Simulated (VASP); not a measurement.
**Cd: relaxation of cell and atoms with r2SCAN**

Cd:

```
CELL_PARAMETERS angstrom
0.00000 2.21815 2.21815
2.21815 0.00000 2.21815
2.21815 2.21815 0.00000
ATOMIC_POSITIONS crystal
Cd 0.00000 0.00000 0.00000
```

This isn't the form of Cd at room conditions, which is hcp.

| Quantity | Value |
| --- | --- |
| Program | VASP 6.6.1 |
| Task | relaxation of cell and atoms |
| Functional | r2SCAN |
| Potentials or basis | VASP PAW PBE potentials, release 64 (Cd) |
| Cutoff | 600 eV |
| k mesh | 22 × 22 × 22 |
| Occupations | gaussian, width 0.1 eV |
| Spin | no spin polarisation |
| Dipole correction | no |
| Further INCAR settings | ALGO = Normal; EDIFF = 1e-07; IBRION = 2; EDIFFG = -0.01; NSW = 100; ISIF = 3 |

- Pressure after relaxing: 0.0 GPa
- Band gap on the k mesh: zero (bands 6 and 7 overlap by 2.99 eV)

Final structure:
```
CELL_PARAMETERS angstrom
0.00000 2.21815 2.21815
2.21815 0.00000 2.21815
2.21815 2.21815 0.00000
ATOMIC_POSITIONS crystal
Cd 0.00000 0.00000 0.00000
```

Levels at points of the mesh, in eV from the Fermi level:
| k point | band 3 | band 4 | band 5 | band 6 | band 7 | band 8 | band 9 | band 10 |
| --- | --- | --- | --- | --- | --- | --- | --- | --- |
| (0.00, 0.00, 0.00) | -9.58 | -9.14 | -9.12 | -9.12 | 14.43 | 15.71 | 15.71 | 15.71 |
| (0.50, 0.00, 0.00) | -9.58 | -8.74 | -8.74 | -2.42 | -1.33 | 13.21 | 13.21 | 13.66 |
| (0.50, 0.50, 0.00) | -8.76 | -8.64 | -8.64 | -0.89 | 1.56 | 7.16 | 7.16 | 11.31 |

Wall time 7.3 min on 1 thread of AMD EPYC 7R43 64-Core Processor (Zen 3), with other jobs on the host, peak memory 0.2 GiB.

Caveat: the PAW data sets were made with another functional, which shifts forces and pressure a little.
